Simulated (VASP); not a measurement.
A run of VASP 6.6.1 is set up as follows.

The input INCAR:

```
SYSTEM = Cs8Pb7Br24
ALGO = Normal ; EDIFF = 1E-7
EDIFFG = -0.03 ; ENCUT = 450
GGA = PS ; GGA_COMPAT = .False.
IBRION = 2 ; ISIF = 2
ISMEAR = -1 ; ISYM = -1
KPAR = 1 ; LASPH = .True.
LCHARG = .False. ; LREAL = Auto
LWAVE = .False. ; NELECT = 340.0
NELM = 120 ; NELMIN = 4
NSW = 100 ; PREC = Accurate
SIGMA = 0.05
```

The input KPOINTS:

```
explicit points
1
Reciprocal
  0.25000000   0.25000000   0.25000000 1
```

POSCAR

```
Cs8Pb7Br24
1.0
   11.7633300000      0.0000000000      0.0000000000
    0.0000000000     11.7633300000      0.0000000000
    0.0000000000      0.0000000000     11.7633300000
Cs Pb Br
8 7 24
Direct
    0.0010240000      0.9981010000      0.9977810000
    0.0006880000      0.9989460000      0.4985390000
    0.9989760000      0.5005080000      0.0004880000
    0.0001970000      0.4978580000      0.5034330000
    0.5004390000      0.0032150000      0.0018410000
    0.4991840000      0.9986370000      0.5022000000
    0.4995850000      0.5021250000      0.9990480000
    0.4996070000      0.5004840000      0.5007220000
    0.2511790000      0.2494910000      0.7479230000
    0.2490820000      0.7530810000      0.2499060000
    0.2515850000      0.7474760000      0.7504210000
    0.7508220000      0.2517830000      0.2492130000
    0.7514380000      0.2503650000      0.7519250000
    0.7479040000      0.7468200000      0.2507880000
    0.7490660000      0.7504120000      0.7497260000
    0.2513400000      0.2522030000      0.9956500000
    0.2526660000      0.2517490000      0.4991780000
    0.2519070000      0.7497350000      0.9972700000
    0.2504860000      0.7513420000      0.5011600000
    0.7508940000      0.2496090000      0.0009650000
    0.7519060000      0.2469090000      0.4980390000
    0.7505280000      0.7509140000      0.0004060000
    0.7505810000      0.7490550000      0.5042180000
    0.0012520000      0.2499280000      0.2546990000
    0.0014760000      0.2483260000      0.7485400000
    0.0005680000      0.7502670000      0.2502970000
    0.0037780000      0.7494910000      0.7518150000
    0.4978210000      0.2531500000      0.2526380000
    0.5001890000      0.2487490000      0.7526610000
    0.5000950000      0.7522440000      0.2478760000
    0.4974300000      0.7480100000      0.7493140000
    0.2521610000      0.0007290000      0.2493930000
    0.2521640000      0.9999350000      0.7487440000
    0.2494460000      0.5010980000      0.2483550000
    0.2517400000      0.5006300000      0.7485440000
    0.7481260000      0.0005850000      0.2504750000
    0.7498360000      0.9992080000      0.7510780000
    0.7517340000      0.5039740000      0.2506440000
    0.7470800000      0.4982810000      0.7490400000
```

Potentials or basis: VASP PAW PBE potentials, release 64 (Cs_sv, Pb_d, Br).

Run with:

```console
$ cat potpaw_PBE.64/Cs_sv/POTCAR potpaw_PBE.64/Pb_d/POTCAR potpaw_PBE.64/Br/POTCAR > POTCAR
$ mpirun -np 4 vasp_std > vasp.out
```

Q: What does it give for the energy gained by relaxing?

A: 23.8 meV/atom.

Step by step:
```
step  energy change (eV)  largest force (eV/Å)  pressure (GPa)
   1              0.0000                0.3659            0.69
   2             -0.0968                0.3442            0.71
   3             -0.2572                0.2867            0.81
   4             -0.2662                0.2719            0.86
   5             -0.3568                0.2558            0.86
   6             -0.5750                0.3040            0.89
   7             -0.7393                0.6422            1.07
   8             -0.8288                0.4696            1.02
   9             -0.8974                0.1830            0.98
  10             -0.9137                0.1350            0.95
  11             -0.9260                0.0883            0.86
  12             -0.9270                0.0631            0.88
  13             -0.9295                0.0219            0.87
```

Caveat: the cell carries a net charge on a neutralising background, which shifts energy and pressure; the cell is charged against a uniform background, so pressure and absolute levels hang on convention; the PAW data sets were made with another functional, which shifts forces and pressure a little.

The PBEsol relaxation behind this (39 atoms in its input) took 37 min of wall time on 4 MPI ranks of Intel Xeon Platinum 8259CL (Skylake/Cascade Lake). The host was shared, so the time is rough.
